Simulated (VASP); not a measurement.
# LiH4BrO2 (P-1) in VASP: a series of runs

The runs below take LiH4BrO2 through electric field gradients, with PBE.

All numbers are computed with VASP 6.6.1; they aren't measurements. Logs are shortened: lines on timing, memory, paths and dates and some standing lists are left out, and cuts for length are marked.

### 1 The cell of the first run

The typed cell holds 16 atoms: a = 5.265 Å, b = 6.354 Å, c = 6.363 Å, α = 63.69°, β = 82.04°, γ = 65.57°.

### 2 Electric field gradients, PBE (10.84 Å³/atom)

The input, INCAR:

```
PREC = Accurate
ENCUT = 520
EDIFF = 1E-8
ISMEAR = -1
SIGMA = 0.02
LREAL = Auto
LASPH = True
NELM = 100
ALGO = Normal
ISIF = 2
LWAVE = False
LCHARG = False
GGA = PE
LEFG = True
NBANDS = 40
```

The input, KPOINTS:

```
Automatic mesh
0
Gamma
  5 4 4
```

The input, POSCAR:

```
LiH4BrO2
1.0
    5.2645277872      0.0000000000      0.0000000000
    2.6282212099      5.7850307685      0.0000000000
    0.8807190153      2.6971057596      5.6954162901
Li H Br O
2 8 2 4
Direct
    0.3064018713      0.3853483894      0.4803294589
    0.6935981287      0.6146516106      0.5196705411
    1.0312238502      0.8617992848      0.2778502226
   -0.0312238502      0.1382007152      0.7221497774
    0.7965058181      0.3466190687      0.2816488497
    0.2034941819      0.6533809313      0.7183511503
    0.5848582313      0.6153231198      0.1314196163
    0.4151417687      0.3846768802      0.8685803837
    0.9265350745      0.7656335212      0.1342911759
    0.0734649255      0.2343664788      0.8657088241
    0.2492718304      0.1235761328      0.2284765723
    0.7507281696      0.8764238672      0.7715234277
    0.9842710272      0.7213065247      0.2938519734
    0.0157289728      0.2786934753      0.7061480266
    0.6168213517      0.4780276124      0.2900084671
    0.3831786483      0.5219723876      0.7099915329
```

Potentials or basis: VASP PAW PBE potentials, release 64 (Li_sv, H, Br, O).

On the command line:

```sh
cat potpaw_PBE.64/Li_sv/POTCAR potpaw_PBE.64/H/POTCAR potpaw_PBE.64/Br/POTCAR potpaw_PBE.64/O/POTCAR > POTCAR
mpirun -np 1 vasp_std > vasp.out
```

OUTCAR:

```text
PREC = Accurate
   ENCUT = 520
   EDIFF = 1E-8
   ISMEAR = -1
   LREAL = Auto
   LASPH = True
   NELM = 100
   ISIF = 2
   GGA = PE

 ion  position               nearest neighbor table
   1  0.306  0.385  0.480-  15 2.02  13 2.04  14 2.06  16 2.15
   2  0.694  0.615  0.520-  16 2.02  14 2.04  13 2.06  15 2.15
   3  0.031  0.862  0.278-  13 0.98
   4  0.969  0.138  0.722-  14 0.98
   5  0.797  0.347  0.282-  15 0.98
   6  0.203  0.653  0.718-  16 0.98
   7  0.585  0.615  0.131-  15 0.98
   8  0.415  0.385  0.869-  16 0.98
   9  0.927  0.766  0.134-  13 0.98
  10  0.073  0.234  0.866-  14 0.98
  11  0.249  0.124  0.228-
  12  0.751  0.876  0.772-
  13  0.984  0.721  0.294-   3 0.98   9 0.98   1 2.04   2 2.06
  14  0.016  0.279  0.706-   4 0.98  10 0.98   2 2.04   1 2.06
  15  0.617  0.478  0.290-   7 0.98   5 0.98   1 2.02   2 2.15
  16  0.383  0.522  0.710-   8 0.98   6 0.98   2 2.02   1 2.15

  LATTYP: Found a triclinic cell.
 ALAT       =     7.6765829341
 B/A-ratio  =     1.2436277571
 C/A-ratio  =     2.6716085062
 COS(alpha) =     0.0010039587
 COS(beta)  =     0.6538688988
 COS(gamma) =     0.7484108561

  Lattice vectors:

 A1 = (  -4.3838087719,   2.6971057596,   5.6954162901)
 A2 = (  -7.0120299818,  -3.0879250089,   5.6954162901)
 A3 = (   1.7533526632,  16.9642730562,  11.3908325802)

Analysis of symmetry for initial positions (statically):
=====================================================================
 Subroutine PRICEL returns:
 Original cell was already a primitive cell.

 Routine SETGRP: Setting up the symmetry group for a
 triclinic supercell.

 Subroutine GETGRP returns: Found  2 space group operations
 (whereof  2 operations were pure point group operations)
 out of a pool of  2 trial point group operations.

The static configuration has the point symmetry S_2 .

Analysis of symmetry for dynamics (positions and initial velocities):
=====================================================================
 Subroutine PRICEL returns:
 Original cell was already a primitive cell.

 Routine SETGRP: Setting up the symmetry group for a
 triclinic supercell.

 Subroutine GETGRP returns: Found  2 space group operations
 (whereof  2 operations were pure point group operations)
 out of a pool of  2 trial point group operations.

The dynamic configuration has the point symmetry S_2 .

 Subroutine INISYM returns: Found  2 space group operations
 (whereof  2 operations are pure point group operations),
 and found     1 'primitive' translations

----------------------------------------------------------------------------------------

                                     Primitive cell

  volume of cell :     173.4565

  direct lattice vectors                    reciprocal lattice vectors
     5.264527787  0.000000000  0.000000000     0.189950560 -0.086297223  0.011493395
     2.628221210  5.785030769  0.000000000     0.000000000  0.172859928 -0.081859075
     0.880719015  2.697105760  5.695416290     0.000000000  0.000000000  0.175579791

  length of vectors
     5.264527787  6.354063874  6.363003393     0.208951009  0.191262810  0.175579791

  position of ions in fractional coordinates (direct lattice)
     0.306401871  0.385348389  0.480329459
     0.693598129  0.614651611  0.519670541
     0.031223850  0.861799285  0.277850223
     0.968776150  0.138200715  0.722149777
     0.796505818  0.346619069  0.281648850
     0.203494182  0.653380931  0.718351150
[... 8 lines left out ...]
     0.616821352  0.478027612  0.290008467
     0.383178648  0.521972388  0.709991533

  ion indices of the primitive-cell ions
   primitive index   ion index
                 1           1
                 2           2
                 3           3
[... 85 lines left out ...]
   EDIFF  = 0.1E-07   stopping-criterion for ELM
   LREAL  =      T    real-space projection
   EDIFFG = 0.1E-06   stopping-criterion for IOM
   NSW    =      0    number of steps for IOM
   IBRION =     -1    ionic relax: 0-MD 1-quasi-New 2-CG
   NFREE  =      0    steps in history (QN), initial steepest desc. (CG)
   ISIF   =      2    stress and relaxation
   ISYM   =      2    0-nonsym 1-usesym 2-fastsym
   POTIM  = 0.5000    time-step for ionic-motion
   TEBEG  =    0.0;   TEEND  =   0.0 temperature during run
   PSTRESS=    0.0 pullay stress
   NELECT =      52.0000    total number of electrons
   NUPDOWN=      -1.0000    fix difference up-down
   EMIN   =  10.00;   EMAX   =-10.00  energy-range for DOS
   EFERMI =   0.00;   METHOD = LEGACY
   ISMEAR =    -1;   SIGMA  =   0.02  broadening in eV -4-tet -1-fermi 0-gaus
   EFERMI_NEDOS =   21; number of points for ismear=-14 and -15
   IALGO  =     38    algorithm
   IMIX   =      4    mixing-type and parameters
     AMIX     =   0.40;   BMIX     =  1.00
     AMIX_MAG =   1.60;   BMIX_MAG =  1.00
  volume/ion in A,a.u.               =      10.84        73.16
  Fermi-wavevector in a.u.,A,eV,Ry     =   1.095668  2.070513 16.333644  1.200489
  Thomas-Fermi vector in A             =   2.231996
   LORBIT       =      0    0 simple, 1 ext, 2 COOP (PROOUT), +10 PAW based schemes
   GGA     = PE    functional components
   LHFCALC =     F    Hartree Fock is set to
   AEXX    =    0.0000 exact exchange contribution
   IVDW    =     0    specifies the selected vdW correction
   LEPSILON=     F    determine dielectric tensor
   LRPA    =     F    only Hartree local field effects (RPA)
 non-spin polarized calculation
  energy-cutoff  :      520.00
  volume of cell :      173.46
 maximum number of plane-waves:      4688
   NGX = 19   NGY = 23   NGZ = 23

 number of electron      52.0000011 magnetization

 Free energy of the ion-electron system (eV)
  ---------------------------------------------------
  ext. energy  EPLUGINS =         0.00000000
  ---------------------------------------------------
  free energy    TOTEN  =       -72.94415509 eV

  energy without entropy =      -72.94415509  energy(sigma->0) =      -72.94415509

 E-fermi :  -0.4794     XC(G=0):  -8.1986

 val. band max:       -0.9638257082   @ k =   0.0000   0.0000   0.0000
 cond. band min:       3.6128510103   @ k =   0.0000   0.0000   0.0000
 fundamental gap:      4.5766767185
 Fermi energy:        -0.4794115400

 k-point     1 :       0.0000    0.0000    0.0000
  band No.  band energies     occupation
      1     -43.9718      2.00000
      2     -43.9617      2.00000
      3     -20.7339      2.00000
      4     -20.5521      2.00000
      5     -20.4229      2.00000
      6     -20.3931      2.00000
[... 973 lines left out ...]
     37       9.4471      0.00000
     38       9.7529      0.00000

 [... further k-points ...]

 [bands above 38 left out]

------------------------ aborting loop because EDIFF is reached ----------------------------------------

  FORCE on cell =-STRESS in cart. coord.  units (eV):
  Direction    XX          YY          ZZ          XY          YZ          ZX
  --------------------------------------------------------------------------------------
  -------------------------------------------------------------------------------------
  Total        1.9967029      2.8672809      2.5953144     -0.0154813     -0.2342357      0.3264319
  in kB       18.4430803     26.4844070     23.9723161     -0.1429971     -2.1635803      3.0151760
  external PRESSURE =      22.9666011 kB  Pullay stress =       0.0000000 kB

 VOLUME and BASIS-vectors are now :
 -----------------------------------------------------------------------------
  energy-cutoff  :      520.00
  volume of cell :      173.46
      direct lattice vectors                 reciprocal lattice vectors
     5.264527787  0.000000000  0.000000000     0.189950560 -0.086297223  0.011493395
     2.628221210  5.785030769  0.000000000     0.000000000  0.172859928 -0.081859075
     0.880719015  2.697105760  5.695416290     0.000000000  0.000000000  0.175579791

 POSITION                                       TOTAL-FORCE (eV/Angst)
 -----------------------------------------------------------------------------------
      3.04888      3.52475      2.73568         0.005658     -0.006411      0.005971
      5.72459      4.95738      2.95974        -0.005658      0.006411     -0.005971
      2.67409      5.73493      1.58247         0.230678      0.288889      0.014747
      6.09938      2.74721      4.11294        -0.230678     -0.288889     -0.014747
      5.35227      2.76484      1.60411         0.208841     -0.305433      0.030956
      3.42120      5.71730      4.09131        -0.208841      0.305433     -0.030956
[... 8 lines left out ...]
      4.75905      3.54759      1.65172        -0.214395      0.113327      0.295112
      4.01442      4.93455      4.04370         0.214395     -0.113327     -0.295112
 -----------------------------------------------------------------------------------
    total drift:                               -0.000000     -0.000000     -0.000000

  FREE ENERGIE OF THE ION-ELECTRON SYSTEM (eV)
  ---------------------------------------------------
  free  energy   TOTEN  =       -72.9441550856 eV

  energy  without entropy=      -72.9441550856  energy(sigma->0) =      -72.94415509

 Electric field gradients (V/A^2)
---------------------------------------------------------------------
 ion       V_xx      V_yy      V_zz      V_xy      V_xz      V_yz
---------------------------------------------------------------------
   1      -0.413     0.620    -0.208     0.010     0.572     0.100
   2      -0.413     0.620    -0.208     0.010     0.572     0.100
   3       0.911    14.904   -15.815    27.348    -1.694    -3.530
   4       0.911    14.904   -15.815    27.348    -1.694    -3.530
   5      -0.340    16.355   -16.015   -26.550    -1.456     0.302
   6      -0.340    16.355   -16.015   -26.550    -1.456     0.302
[... 8 lines left out ...]
  15     -67.354    23.984    43.370   -92.298   -10.172   -68.126
  16     -67.354    23.984    43.370   -92.298   -10.172   -68.126
---------------------------------------------------------------------

 Electric field gradients after diagonalization (V/A^2)
 (convention: |V_zz| > |V_xx| > |V_yy|)
----------------------------------------------------------------------
 ion       V_xx      V_yy      V_zz     asymmetry (V_yy - V_xx)/ V_zz
----------------------------------------------------------------------
   1       0.641     0.252    -0.893       0.435
   2       0.641     0.252    -0.893       0.435
   3     -20.476   -15.940    36.416       0.125
   4     -20.476   -15.940    36.416       0.125
   5     -20.069   -15.793    35.862       0.119
   6     -20.069   -15.793    35.862       0.119
[... 8 lines left out ...]
  15     120.966    15.579  -136.545       0.772
  16     120.966    15.579  -136.545       0.772
----------------------------------------------------------------------

           NMR quadrupolar parameters

 Cq : quadrupolar parameter    Cq=e*Q*V_zz/h
 eta: asymmetry parameters     (V_yy - V_xx)/ V_zz
 Q  : nuclear electric quadrupole moment in mb (millibarn)
----------------------------------------------------------------------
 ion       Cq(MHz)       eta       Q (mb)
----------------------------------------------------------------------
   1      -0.002       0.435       1.000
   2      -0.002       0.435       1.000
   3       0.088       0.125       1.000
   4       0.088       0.125       1.000
   5       0.087       0.119       1.000
   6       0.087       0.119       1.000
[... 8 lines left out ...]
  15      -0.330       0.772       1.000
  16      -0.330       0.772       1.000
----------------------------------------------------------------------
```

Run time: 24 min. Hardware: 1 thread of AMD EPYC 7R13, shared host; peak memory 0.36 GiB.

What came out:

```
Free energy                             : -72.9442 eV
Largest force                           : 0.399 eV/Å
Band gap on the k mesh                  : 4.58 eV
Largest electric field gradient by atom : Li -0.9; H +36.4, +35.9, +38.8, +36.3 (each value once); Br +35.4; O -134.5, -136.5 (each value once) V/Å²
```

Forces on the atoms (eV/Å):
```
Li   0.006 -0.006  0.006
Li  -0.006  0.006 -0.006
H    0.231  0.289  0.015
H   -0.231 -0.289 -0.015
H    0.209 -0.305  0.031
H   -0.209  0.305 -0.031
H   -0.011  0.187 -0.353
H    0.011 -0.187  0.353
H   -0.148 -0.102 -0.328
H    0.148  0.102  0.328
Br   0.041  0.002  0.012
Br  -0.041 -0.002 -0.012
O   -0.080 -0.173  0.294
O    0.080  0.173 -0.294
O   -0.214  0.113  0.295
O    0.214 -0.113 -0.295
```

Electric field gradients, principal values (V/Å²):
```
 atom    least   middle  greatest (by size)
 1 Li    0.252    0.641              -0.893
 2 Li    0.252    0.641              -0.893
  3 H  -15.940  -20.476              36.416
  4 H  -15.940  -20.476              36.416
  5 H  -15.793  -20.069              35.862
  6 H  -15.793  -20.069              35.862
  7 H  -17.421  -21.407              38.828
  8 H  -17.421  -21.407              38.828
  9 H  -15.888  -20.447              36.336
 10 H  -15.888  -20.447              36.336
11 Br   -1.905  -33.525              35.430
12 Br   -1.905  -33.525              35.430
 13 O   15.062  119.481            -134.543
 14 O   15.062  119.481            -134.543
 15 O   15.579  120.966            -136.545
 16 O   15.579  120.966            -136.545
```

Caveat: the cutoff is under 1.25 times the usual one of these potentials, so pressure, stress and relaxed cells hold a basis-set (Pulay) error; without QUAD_EFG the Cq values of the log hold for a quadrupole moment of 1 mb, not for the nuclei.

(Continued in part 2 of 3.)
